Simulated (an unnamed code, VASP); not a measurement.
**Two plane-wave programs on Ga**

Contents of INCAR:

```
SYSTEM = Ga
PREC = Accurate ; ENCUT = 520
EDIFF = 1E-6 ; ISMEAR = -1
SIGMA = 0.1 ; LREAL = .FALSE.
LASPH = .TRUE. ; NELM = 80
ALGO = Normal ; ISIF = 2
LWAVE = .FALSE. ; LCHARG = .TRUE.
LELF = .TRUE. ; LVHAR = .TRUE.
NBANDS = 12
```

The input KPOINTS:

```
regular mesh
0
G
  15 15 15
  0 0 0
```

The input POSCAR:

```
Ga
1.0
    0.0000000000      2.0751915099      2.0751915099
    2.0751915099      0.0000000000      2.0751915099
    2.0751915099      2.0751915099      0.0000000000
Ga
1
Direct
    0.0000000000      0.0000000000      0.0000000000
```

Input for the unnamed code:

```yaml
crystal:
  lattice:
    - [0.0, 2.0751915099, 2.0751915099]
    - [2.0751915099, 0.0, 2.0751915099]
    - [2.0751915099, 2.0751915099, 0.0]
  atoms:
    - { symbol: Ga, position: [0.0, 0.0, 0.0] }
hamiltonian:
  xc: lda
  pseudopotentials:
    kind: paw
    paw:
      Ga: "pseudopotentials/Ga.paw"
basis:
  ecutwfc: 420
  fft_grid_basis: typed
kpoints:
  mp_grid: { grid: [15, 15, 15], shift: [0, 0, 0] }
magnetization:
  spin_polarized: false
scf:
  occupations: { method: fermi_dirac, width: 0.1 }
  lower_state_search: "off"
output:
  stress: true
```

Alike in both runs: task single point; functional LDA; k mesh 15 × 15 × 15; occupations fermi-dirac, width 0.1 eV; no spin polarisation.

```csv
,VASP,unnamed code
version,VASP 6.6.1,unnamed code
potentials or method,"VASP PAW LDA potentials, release 64 (Ga_d), cutoff 520 eV","plane waves (420 eV) with PAW, scalar-relativistic"
valence electrons in the cell,13,13
```

```csv
,VASP,unnamed code,unnamed code less VASP
pressure (GPa),-2.7,-2.7,+0.06
```

LDA's correlation is that of Perdew and Zunger in VASP and of Perdew and Wang (1992) in the unnamed code.

How long it took:

- unnamed code: 1.3 s of wall time on 2 threads of an Intel Xeon Platinum 8375C (Ice Lake).

Each time is that of a single run on a host shared with other jobs, which can slow it. A run may also have computed things that aren't shown. The unnamed code was a development build. These times show the scale of the cost.
